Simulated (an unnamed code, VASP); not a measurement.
# One calculation of WO, two programs

```xyz
2
Lattice="2.9279 0.0000 0.0000 0.0000 2.9279 0.0000 0.0000 0.0000 2.9279" Properties=species:S:1:pos:R:3 pbc="T T T"
W     0.0000    0.0000    0.0000
O     1.4639    1.4639    1.4639
```

Alike in both runs: task relaxation of cell and atoms; functional PBE; k mesh 14 × 14 × 14; occupations gaussian, width 0.1 eV; collinear spin; Hubbard terms W d U = 6.2 eV.

```csv
,VASP,unnamed code
version,VASP 6.6.1,unnamed code
potentials or method,"VASP PAW PBE potentials, release 64 (W_sv, O)","scalar-relativistic, plane waves, PAW"
plane-wave cutoff (eV),600,420
valence electrons in the cell,20,20
```

The unnamed code gave:

```
gap on the k mesh at the Fermi level, each at its own relaxed structure (eV)  : none
net moment per atom (μB)                                                      : 1.99
size of the moment on the site where the two differ most (μB)                 : 3.00
relaxed volume (Å³/atom)                                                      : 14.55
relaxed length of the cell vector where the two differ most in proportion (Å) : 3.076
```

Q: Which values does VASP return?

A: gap on the k mesh at the Fermi level, each at its own relaxed structure (eV): none; net moment per atom (μB): 0.61; size of the moment on the site where the two differ most (μB): 0.98; relaxed volume (Å³/atom): 11.94; relaxed length of the cell vector where the two differ most in proportion (Å): 2.880.

The net moments are unlike, so the other rows may belong to different states. Site moments also hang on the region over which each program counts them. The programs project onto different local orbitals, so the same U acts differently, and such runs can settle in different states. A gap of «none» marks a metal or a gap that the smearing closes. The unnamed code's warnings: filled band counts differ across k points.

Neither program's run includes spin-orbit coupling.

Time and hardware:

- unnamed code: 151 s of wall time on 1 thread of an Intel Xeon at 2.5 GHz (Skylake/Cascade Lake), started by `dft run input.yaml --threads 1 --pin off --max-ram 2560MiB --backend cpu --events-out ev --progress --plain --runs-dir out`.

Each run was timed once on a shared host, so it is rough. The unnamed code's time covers its whole relaxation, of 8 steps. The unnamed code was a development build. These times show the scale of the cost.
